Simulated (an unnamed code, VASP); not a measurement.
**GaSb in VASP and in the unnamed code**

INCAR

```
SYSTEM = GaSb
PREC = Accurate
ENCUT = 520
EDIFF = 1E-7
ISMEAR = 0
SIGMA = 0.15
LREAL = .FALSE.
LASPH = .TRUE.
NELM = 60
ALGO = Normal
ISIF = 2
LWAVE = .FALSE.
LCHARG = .FALSE.
GGA = CA
NBANDS = 16
```

KPOINTS

```
regular mesh
0
G
  18 18 18
  0 0 0
```

Contents of POSCAR:

```
GaSb
1.0
   -1.5728110736      2.3704648578      2.6529564596
    1.5728110736     -2.3704648578      2.6529564596
    1.5728110736      2.3704648578     -2.6529564596
Ga Sb
1 1
Direct
    0.0000000000      0.0000000000      0.0000000000
    0.5000000000      0.5000000000      0.0000000000
```

Input for the unnamed code:

```yaml
crystal:
  lattice:
    - [-1.5728110736, 2.3704648578, 2.6529564596]
    - [1.5728110736, -2.3704648578, 2.6529564596]
    - [1.5728110736, 2.3704648578, -2.6529564596]
  atoms:
    - { symbol: Ga, position: [0.0, 0.0, 0.0] }
    - { symbol: Sb, position: [0.5, 0.5, 0.0] }
basis:
  ecutwfc: 420
kpoints:
  mp_grid: { grid: [18, 18, 18] }
hamiltonian:
  xc: lda
  pseudopotentials: { kind: paw, paw: { folder: soft_1 } }
scf:
  occupations: { method: gaussian, width: 0.15 }
output:
  forces: true
  stress: true
  eigenvalues: true
```

Change from the starting cell: volume 19.782 Å^3 an atom, stretch along a over the lengths across it, relative to the relaxed cell 1.0549.

Alike in both runs: task single point; functional LDA; k mesh 18 × 18 × 18; occupations gaussian, width 0.15 eV; no spin polarisation.

```csv
,VASP,unnamed code
version,VASP 6.6.1,unnamed code
potentials or method,"VASP PAW LDA potentials, release 64 (Ga_d, Sb)","scalar-relativistic, plane waves, PAW"
plane-wave cutoff (eV),520,420
valence electrons in the cell,18,28
```

|  | VASP | unnamed code | unnamed code less VASP |
| --- | --- | --- | --- |
| gap on the k mesh at the Fermi level (eV) | none | none | - |
| pressure (GPa) | 10.4 | 10.1 | -0.36 |
| traceless stress, the component that is largest in VASP (GPa) | 3.83 | 3.79 | -0.038 |

The unnamed code warns that its potentials were made for another functional, while VASP's fit it. LDA's correlation is that of Perdew and Zunger in VASP and of Perdew and Wang (1992) in the unnamed code. A gap of «none» marks a metal or a gap that the smearing closes. VASP's potentials hold 18 valence electrons a cell and the unnamed code's 28, so a difference there can come from the potentials and not from the codes.

Neither program's run includes spin-orbit coupling.

Cost of the runs:

|  | VASP | unnamed code |
| --- | --- | --- |
| wall time | not given | 30 s |
| run on | 1 core | 2 threads |
| processor | Intel Xeon Platinum 8488C (Sapphire Rapids) | Arm Neoverse N1 |
| launch command | `mpirun -np 1 vasp_std > vasp.out` | `dft run input.yaml --threads 2 --pin off --max-ram 4096MiB --backend cpu --events-out ev --progress --plain --runs-dir out` |

Each run was timed once on a shared host, so it is rough. A run may also have computed things that aren't shown. The unnamed code was a development build.
